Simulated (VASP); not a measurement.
# Os (P6_3/mmc) in VASP: a series of runs

Runs on Os. Level: PBEsol. Tasks: single point.

Everything below comes from runs of VASP 6.6.1. Logs are shortened: lines on timing, memory, paths and dates and some standing lists are left out, and cuts for length are marked.

### 1 The cell of the first run

The structure is hexagonal, space group P6_3/mmc (No. 194). Conventional cell: a = 2.730 Å, b = 2.730 Å, c = 4.305 Å, α = 90.00°, β = 90.00°, γ = 120.00°. Within 3.5 Å of Os (site symmetry -6m2) lie 12 Os at 2.67 to 2.73 Å.

### 2 Single point, PBEsol (13.89 Å³/atom)

Input file INCAR:

```
SYSTEM = Os
PREC = Accurate
ENCUT = 520
EDIFF = 1E-6
ISMEAR = -1
SIGMA = 0.1
LREAL = .False.
LASPH = .True.
NELM = 100
ALGO = Normal
ISIF = 2
LWAVE = .False.
LCHARG = .True.
GGA = PS
LELF = .True.
LVHAR = .True.
NBANDS = 15
```

Input file KPOINTS:

```
regular mesh
0
Gamma
  22 22 12
  0 0 0
```

Input file POSCAR:

```
Os
1.0
    2.7302253436      0.0000000000      0.0000000000
   -1.3651126718      2.3644445056      0.0000000000
    0.0000000000      0.0000000000      4.3046376656
Os
2
Direct
    0.3333333333      0.6666666667      0.2500000000
    0.6666666667      0.3333333333      0.7500000000
```

Potentials or basis: VASP PAW PBE potentials, release 64 (Os).

The run is started by

```bash
$ cat potpaw_PBE.64/Os/POTCAR > POTCAR
$ mpirun -np 1 vasp_std > vasp.out
```

OUTCAR:

```text
SYSTEM = Os
   PREC = Accurate
   ENCUT = 520
   EDIFF = 1E-6
   ISMEAR = -1
   LREAL = .False.
   LASPH = .True.
   NELM = 100
   ISIF = 2
   GGA = PS

 ion  position               nearest neighbor table
   1  0.333  0.667  0.250-   2 2.67   2 2.67   2 2.67   2 2.67   2 2.67   2 2.67
   2  0.667  0.333  0.750-   1 2.67   1 2.67   1 2.67   1 2.67   1 2.67   1 2.67

  LATTYP: Found a hexagonal cell.
 ALAT       =     2.7302253436
 C/A-ratio  =     1.5766602107

  Lattice vectors:

 A1 = (   2.7302253436,   0.0000000000,   0.0000000000)
 A2 = (  -1.3651126718,   2.3644445056,   0.0000000000)
 A3 = (   0.0000000000,   0.0000000000,   4.3046376656)

Analysis of symmetry for initial positions (statically):
=====================================================================
 Subroutine PRICEL returns:
 Original cell was already a primitive cell.

 Routine SETGRP: Setting up the symmetry group for a
 hexagonal supercell.

 Subroutine GETGRP returns: Found 24 space group operations
 (whereof 12 operations were pure point group operations)
 out of a pool of 24 trial point group operations.

The static configuration has the point symmetry D_3d.
 The point group associated with its full space group is D_6h.

Analysis of symmetry for dynamics (positions and initial velocities):
=====================================================================
 Subroutine PRICEL returns:
 Original cell was already a primitive cell.

 Routine SETGRP: Setting up the symmetry group for a
 hexagonal supercell.

 Subroutine GETGRP returns: Found 24 space group operations
 (whereof 12 operations were pure point group operations)
 out of a pool of 24 trial point group operations.

The dynamic configuration has the point symmetry D_3d.
 The point group associated with its full space group is D_6h.

 Subroutine INISYM returns: Found 24 space group operations
 (whereof 12 operations are pure point group operations),
 and found     1 'primitive' translations

----------------------------------------------------------------------------------------

                                     Primitive cell

  volume of cell :      27.7884

  direct lattice vectors                    reciprocal lattice vectors
     2.730225344  0.000000000  0.000000000     0.366270133  0.211466160  0.000000000
    -1.365112672  2.364444506  0.000000000     0.000000000  0.422932320  0.000000000
     0.000000000  0.000000000  4.304637666     0.000000000  0.000000000  0.232307590
[... 92 lines left out ...]
   POTIM  = 0.5000    time-step for ionic-motion
   TEBEG  =    0.0;   TEEND  =   0.0 temperature during run
   PSTRESS=    0.0 pullay stress
   NELECT =      16.0000    total number of electrons
   NUPDOWN=      -1.0000    fix difference up-down
   EMIN   =  10.00;   EMAX   =-10.00  energy-range for DOS
   EFERMI =   0.00;   METHOD = LEGACY
   ISMEAR =    -1;   SIGMA  =   0.10  broadening in eV -4-tet -1-fermi 0-gaus
   EFERMI_NEDOS =   21; number of points for ismear=-14 and -15
   IALGO  =     38    algorithm
   IMIX   =      4    mixing-type and parameters
     AMIX     =   0.40;   BMIX     =  1.00
     AMIX_MAG =   1.60;   BMIX_MAG =  1.00
  volume/ion in A,a.u.               =      13.89        93.76
  Fermi-wavevector in a.u.,A,eV,Ry     =   1.361947  2.573706 25.237427  1.854899
  Thomas-Fermi vector in A             =   2.488479
   LORBIT       =      0    0 simple, 1 ext, 2 COOP (PROOUT), +10 PAW based schemes
   GGA     = PS    functional components
   LHFCALC =     F    Hartree Fock is set to
   AEXX    =    0.0000 exact exchange contribution
   IVDW    =     0    specifies the selected vdW correction
   LEPSILON=     F    determine dielectric tensor
   LRPA    =     F    only Hartree local field effects (RPA)
 non-spin polarized calculation
  energy-cutoff  :      520.00
  volume of cell :       27.79
 maximum number of plane-waves:       768
   NGX = 11   NGY = 11   NGZ = 17

 number of electron      15.9999998 magnetization

 Free energy of the ion-electron system (eV)
  ---------------------------------------------------
  ext. energy  EPLUGINS =         0.00000000
  ---------------------------------------------------
  free energy    TOTEN  =       -24.50692940 eV

  energy without entropy =      -24.46932920  energy(sigma->0) =      -24.48812930

 E-fermi :   9.4218     XC(G=0): -14.1924

 val. band max:        9.4179351251   @ k =   0.3636   0.0909   0.3333
 cond. band min:       9.4226283209   @ k =   0.1364   0.1364   0.2500
 fundamental gap:      0.0046931958
 Fermi energy:         9.4217629882

 k-point     1 :       0.0000    0.0000    0.0000
  band No.  band energies     occupation
      1      -1.6467      2.00000
      2       1.5214      2.00000
      3       6.3067      2.00000
      4       6.3067      2.00000
      5       6.5910      2.00000
      6       7.1679      2.00000
      7       7.1679      2.00000
      8       7.8091      2.00000
      9       7.8091      2.00000
     10       9.4297      0.96023
     11      11.1185      0.00000
     12      11.1185      0.00000
     13      18.5580      0.00000
     14      23.4334      0.00000
[... 401 lines left out ...]
      2       2.6981      2.00000
      3       4.8683      2.00000
      4       5.6648      2.00000
      5       6.4849      2.00000
      6       6.6870      2.00000
      7       7.7491      2.00000
      8       7.7791      2.00000
      9       7.8749      2.00000
     10       8.6199      1.99934
     11      11.5935      0.00000
     12      15.6573      0.00000
     13      18.3024      0.00000
     14      25.3568      0.00000
     15      26.6377      0.00000

 [... further k-points ...]

------------------------ aborting loop because EDIFF is reached ----------------------------------------

  FORCE on cell =-STRESS in cart. coord.  units (eV):
  Direction    XX          YY          ZZ          XY          YZ          ZX
  --------------------------------------------------------------------------------------
  -------------------------------------------------------------------------------------
  Total        0.0434915      0.0434915      0.1888048      0.0000000      0.0000000      0.0000000
  in kB        2.5075576      2.5075576     10.8857751      0.0000000      0.0000000      0.0000000
  external PRESSURE =       5.3002968 kB  Pullay stress =       0.0000000 kB

 VOLUME and BASIS-vectors are now :
 -----------------------------------------------------------------------------
  energy-cutoff  :      520.00
  volume of cell :       27.79
      direct lattice vectors                 reciprocal lattice vectors
     2.730225344  0.000000000  0.000000000     0.366270133  0.211466160  0.000000000
    -1.365112672  2.364444506  0.000000000     0.000000000  0.422932320  0.000000000
     0.000000000  0.000000000  4.304637666     0.000000000  0.000000000  0.232307590

 POSITION                                       TOTAL-FORCE (eV/Angst)
 -----------------------------------------------------------------------------------
     -0.00000      1.57630      1.07616        -0.000000      0.000000      0.000000
      1.36511      0.78815      3.22848         0.000000     -0.000000      0.000000
 -----------------------------------------------------------------------------------
    total drift:                               -0.000000      0.000000     -0.000000

  FREE ENERGIE OF THE ION-ELECTRON SYSTEM (eV)
  ---------------------------------------------------
  free  energy   TOTEN  =       -24.5069293990 eV

  energy  without entropy=      -24.4693291975  energy(sigma->0) =      -24.48812930
```

stdout:

```text
POSCAR found type information on POSCAR Os
 POSCAR found :  1 types and       2 ions
 scaLAPACK will be used
 -----------------------------------------------------------------------------
|                                                                             |
|                                                                             |
|     You enforced a specific xc type in the INCAR file but a different       |
|     I HOPE YOU KNOW WHAT YOU ARE DOING!                                     |
|                                                                             |
 -----------------------------------------------------------------------------

 LDA part: xc-table for (Slater+PW92), standard interpolation
 POSCAR, INCAR and KPOINTS ok, starting setup
 FFT: planning ... GRIDC
 FFT: planning ... GRID_SOFT
 FFT: planning ... GRID
 WAVECAR not read
 entering main loop
```

It took 89 s on 1 thread of AMD EPYC 7R43 (Zen 3), shared host; peak memory 0.21 GiB.

Results:

| Quantity | Value |
| --- | --- |
| Free energy | -24.5069 eV |
| Pressure | 0.5 GPa |
| Band gap on the k mesh | zero (bands 8 and 9 overlap by 3.96 eV) |

Levels at points of the mesh, in eV from the Fermi level:
| k point | band 5 | band 6 | band 7 | band 8 | band 9 | band 10 | band 11 | band 12 |
| --- | --- | --- | --- | --- | --- | --- | --- | --- |
| (0.00, 0.00, 0.00) | -2.83 | -2.25 | -2.25 | -1.61 | -1.61 | 0.01 | 1.70 | 1.70 |
| (0.50, 0.00, 0.00) | -2.98 | -2.60 | -1.91 | 2.04 | 2.62 | 2.76 | 4.44 | 5.73 |
| (0.00, 0.00, 0.50) | -3.32 | -3.32 | -3.32 | -3.32 | 0.90 | 0.90 | 0.90 | 0.90 |
| (0.50, 0.00, 0.50) | -1.25 | -1.25 | -0.20 | -0.20 | 2.39 | 2.39 | 3.32 | 3.32 |

Caveat: the PAW data sets were made with another functional, which shifts forces and pressure a little; spin-orbit coupling is left out, which moves the levels of the heavy elements.

### 3 Single point, PBEsol (14.45 Å³/atom)

This run uses another cell than the first one, of 14.45 Å³/atom.

Input file INCAR:

```
SYSTEM = Os
ALGO     = Normal         ! electronic algorithm
EDIFF    = 1E-7           ! SCF threshold, eV
ENCUT    = 520            ! plane-wave cutoff, eV
GGA      = PS             ! functional
ISIF     = 2              ! what is computed and relaxed
ISMEAR   = -1             ! smearing method
LASPH    = .TRUE.         ! aspherical terms in the spheres
LCHARG   = .FALSE.        ! write CHGCAR
LREAL    = .FALSE.        ! projectors in reciprocal space
LWAVE    = .FALSE.        ! write WAVECAR
NBANDS   = 15             ! bands
NELM     = 80             ! most SCF steps
PREC     = Accurate       ! precision mode
SIGMA    = 0.1            ! smearing width, eV
```

Input file KPOINTS:

```
k-points
0
G
  22 22 12
  0 0 0
```

Input file POSCAR:

```
Os
1.0
    2.7661534814      0.0000000000      0.0000000000
   -1.3830767407      2.3955591857      0.0000000000
    0.0000000000      0.0000000000      4.3612841310
Os
2
Direct
    0.3333333333      0.6666666667      0.2500000000
    0.6666666667      0.3333333333      0.7500000000
```

Potentials or basis: VASP PAW PBE potentials, release 64 (Os).

The run is started by

```bash
$ cat potpaw_PBE.64/Os/POTCAR > POTCAR
$ mpirun -np 1 vasp_std > vasp.out
```

It took 2.3 min on 1 thread of AMD EPYC 7R43 (Zen 3), shared host; peak memory 0.22 GiB.

It converged, with:

| Property | Result |
| --- | --- |
| Free energy | -24.4543 eV |
| Pressure | -15.3 GPa |
| Band gap on the k mesh | zero (bands 8 and 9 overlap by 3.72 eV) |

Stress tensor (GPa, compression positive):
```
-15.22   0.00   0.00
  0.00 -15.22   0.00
  0.00   0.00 -15.56
```

Levels at points of the mesh, in eV from the Fermi level:
```
           k point  band 6  band 7  band 8  band 9  band 10  band 11
(0.00, 0.00, 0.00)   -2.13   -2.13   -1.52   -1.52     0.01     1.60
(0.50, 0.00, 0.00)   -2.48   -1.81    1.90    2.44     2.58     4.18
(0.00, 0.00, 0.50)   -3.13   -3.13   -3.13    0.83     0.83     0.83
(0.50, 0.00, 0.50)   -1.17   -0.19   -0.19    2.23     2.23     3.14
```

Caveat: the cell stands under tension; the PAW data sets were made with another functional, which shifts forces and pressure a little; spin-orbit coupling is left out, which moves the levels of the heavy elements.

### 4 Single point, PBEsol (15.01 Å³/atom)

This run uses another cell than the first one, of 15.01 Å³/atom.

Input file INCAR:

```
SYSTEM = Os
  PREC = Accurate
  ENCUT = 520
  EDIFF = 1E-6
  ISMEAR = -1
  SIGMA = 0.1
  LREAL = .FALSE.
  LASPH = .TRUE.
  NELM = 80
  ALGO = Normal
  ISIF = 2
  LWAVE = .FALSE.
  LCHARG = .FALSE.
  GGA = PS
  NBANDS = 15
```

Input file KPOINTS:

```
regular mesh
0
G
  22 22 12
  0 0 0
```

Input file POSCAR:

```
Os
1.0
    2.8011718000      0.0000000000      0.0000000000
   -1.4005859000      2.4258859391      0.0000000000
    0.0000000000      0.0000000000      4.4164961204
Os
2
Direct
    0.3333333333      0.6666666667      0.2500000000
    0.6666666667      0.3333333333      0.7500000000
```

The run is started by

```bash
$ cat potpaw_PBE.64/Os/POTCAR > POTCAR
$ mpirun -np 1 vasp_std > vasp.out
```

Run time: 2.6 min. Hardware: 1 thread of AMD EPYC 7R43 (Zen 3), shared host; peak memory 0.23 GiB.

Results (log left out):

```yaml
Free_energy: -24.3038 eV
Pressure: -27.8 GPa
Band_gap_on_the_k_mesh: zero (bands 8 and 9 overlap by 3.49 eV)
```

Stress tensor (GPa, compression positive):
```
-27.39   0.00   0.00
  0.00 -27.39   0.00
  0.00   0.00 -28.67
```

Levels at points of the mesh, in eV from the Fermi level:
```tsv
k point	band 5	band 6	band 7	band 8	band 9	band 10	band 11	band 12
(0.00, 0.00, 0.00)	-2.52	-2.01	-2.01	-1.44	-1.44	0.02	1.51	1.51
(0.50, 0.00, 0.00)	-2.76	-2.36	-1.72	1.78	2.28	2.41	3.95	5.16
(0.00, 0.00, 0.50)	-2.95	-2.95	-2.95	-2.95	0.78	0.78	0.78	0.78
(0.50, 0.00, 0.50)	-1.11	-1.11	-0.17	-0.17	2.08	2.08	2.98	2.98
```

Caveat: the cell stands under tension; the PAW data sets were made with another functional, which shifts forces and pressure a little; spin-orbit coupling is left out, which moves the levels of the heavy elements.

### 5 Single point, PBEsol (15.56 Å³/atom)

This run uses another cell than the first one, of 15.56 Å³/atom.

Input file INCAR:

```
SYSTEM = Os
PREC = Accurate
ENCUT = 520
EDIFF = 1E-6
ISMEAR = -1
SIGMA = 0.1
LREAL = .FALSE.
LASPH = .TRUE.
NELM = 60
ALGO = Normal
ISIF = 2
LWAVE = .FALSE.
LCHARG = .TRUE.
GGA = PS
LELF = .TRUE.
LVHAR = .TRUE.
NBANDS = 15
```

KPOINTS is that of step 4.

Input file POSCAR:

```
Os
1.0
    2.8353357987      0.0000000000      0.0000000000
   -1.4176678993      2.4554728299      0.0000000000
    0.0000000000      0.0000000000      4.4703611379
Os
2
Direct
    0.3333333333      0.6666666667      0.2500000000
    0.6666666667      0.3333333333      0.7500000000
```

The run is started by

```bash
$ cat potpaw_PBE.64/Os/POTCAR > POTCAR
$ mpirun -np 1 vasp_std > vasp.out
```

Wall time 3.7 min (1 thread of AMD EPYC 7R43 (Zen 3), shared host); peak memory 0.23 GiB.

It converged, with:

```yaml
Free_energy: -24.0764 eV
Pressure: -37.6 GPa
Band_gap_on_the_k_mesh: zero (bands 8 and 9 overlap by 3.29 eV)
```

Stress tensor (GPa, compression positive):
```
-36.92   0.00   0.00
  0.00 -36.92   0.00
  0.00   0.00 -38.95
```

Levels at points of the mesh, in eV from the Fermi level:
```csv
k point,band 6,band 7,band 8,band 9,band 10,band 11
"(0.00, 0.00, 0.00)",-1.91,-1.91,-1.37,-1.37,0.05,1.42
"(0.50, 0.00, 0.00)",-2.24,-1.64,1.66,2.13,2.26,3.74
"(0.00, 0.00, 0.50)",-2.80,-2.80,-2.80,0.72,0.72,0.72
"(0.50, 0.00, 0.50)",-1.05,-0.15,-0.15,1.95,1.95,2.84
```

Caveat: the cell stands under tension; the PAW data sets were made with another functional, which shifts forces and pressure a little; spin-orbit coupling is left out, which moves the levels of the heavy elements.

### 6 Summary

```csv
cell,gap on the mesh (eV),pressure (GPa)
"a = 2.730, b = 2.730, c = 4.305 Å, angles 90.0, 90.0, 120.0°, 2 atoms",none,0.5
"a = 2.766, b = 2.766, c = 4.361 Å, angles 90.0, 90.0, 120.0°, 2 atoms",none,-15.3
"a = 2.801, b = 2.801, c = 4.416 Å, angles 90.0, 90.0, 120.0°, 2 atoms",none,-27.8
"a = 2.835, b = 2.835, c = 4.470 Å, angles 90.0, 90.0, 120.0°, 2 atoms",none,-37.6
```

Alike in all rows: task single point; level PBEsol; potentials or basis VASP PAW PBE potentials, release 64 (Os); no spin polarisation; k mesh 22 × 22 × 12; cutoff (eV) 520; smearing fermi-dirac 0.1 eV.

Caveats: the PAW data sets were made with another functional, which shifts forces and pressure a little; spin-orbit coupling is left out, which moves the levels of the heavy elements; the cell stands under tension (at least some runs).

Total energies depend on the potentials used, so only differences within one code and one set of settings carry meaning.
